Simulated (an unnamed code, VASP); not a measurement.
One calculation of Tl, two programs

File INCAR:

```
SYSTEM = Tl
PREC = Accurate
ENCUT = 520
EDIFF = 1E-6
ISMEAR = -1
SIGMA = 0.1
LREAL = .False.
LASPH = .True.
NELM = 80
ALGO = Normal
ISIF = 2
LWAVE = .False.
LCHARG = .False.
GGA = RE
NBANDS = 26
```

Contents of KPOINTS:

```
regular mesh
0
Gamma
  7 7 10
  0 0 0
```

Contents of POSCAR:

```
Tl
1.0
    5.8043270076      0.0000000000      0.0000000000
   -2.9021635038      5.0266946405      0.0000000000
    0.0000000000      0.0000000000      3.5691384917
Tl
3
Direct
    1.0000000000      1.0000000000      1.0000000000
    0.3333333333      0.6666666667      0.5000000000
    0.6666666667      0.3333333333      0.5000000000
```

Input for the unnamed code:

```yaml
crystal:
  lattice:
    - [5.8043270076, 0.0, 0.0]
    - [-2.9021635038, 5.0266946405, 0.0]
    - [0.0, 0.0, 3.5691384917]
  atoms:
    - { symbol: Tl, position: [1.0, 1.0, 1.0] }
    - { symbol: Tl, position: [0.3333333333, 0.6666666667, 0.5] }
    - { symbol: Tl, position: [0.6666666667, 0.3333333333, 0.5] }
hamiltonian:
  xc: revpbe
  pseudopotentials:
    kind: paw
    paw:
      Tl: "pseudopotentials/Tl.paw"
basis:
  ecutwfc: 420
  fft_grid_basis: typed
kpoints:
  mp_grid: { grid: [7, 7, 10], shift: [0, 0, 0] }
magnetization:
  spin_polarized: false
scf:
  occupations: { method: fermi_dirac, width: 0.1 }
  lower_state_search: "off"
output:
  stress: true
  write_density: true
  write_potential: true
  elf: true
  volumetric_format: npy
```

Alike in both runs: task single point; functional revPBE; k mesh 7 × 7 × 10; occupations fermi-dirac, width 0.1 eV; no spin polarisation.

|  | VASP | unnamed code |
| --- | --- | --- |
| version | VASP 6.6.1 | unnamed code |
| potentials or method | VASP PAW PBE potentials, release 64 (Tl_d) | plane waves (420 eV) with PAW, scalar-relativistic |
| plane-wave cutoff (eV) | 520 | 420 |
| valence electrons in the cell | 39 | 39 |

```csv
,VASP,unnamed code,unnamed code less VASP
pressure (GPa),-0.8,-0.7,+0.05
```

VASP's potentials were made for PBE, not for revPBE. The functional is the same, so the differences come from potentials, cutoffs and numerics.

Neither program's run includes spin-orbit coupling.

How long it took:

|  | unnamed code | VASP |
| --- | --- | --- |
| wall time | 4.2 s | not given |
| run on | 2 threads | 1 core |
| processor | Arm Neoverse V1 | Intel Xeon 6975P-C (Granite Rapids) |
| launch command | not recorded | `mpirun -np 1 vasp_std > vasp.out` |

Each time is that of a single run on a shared host, so it is rough. A run may also have computed things that aren't shown. The unnamed code was a development build.
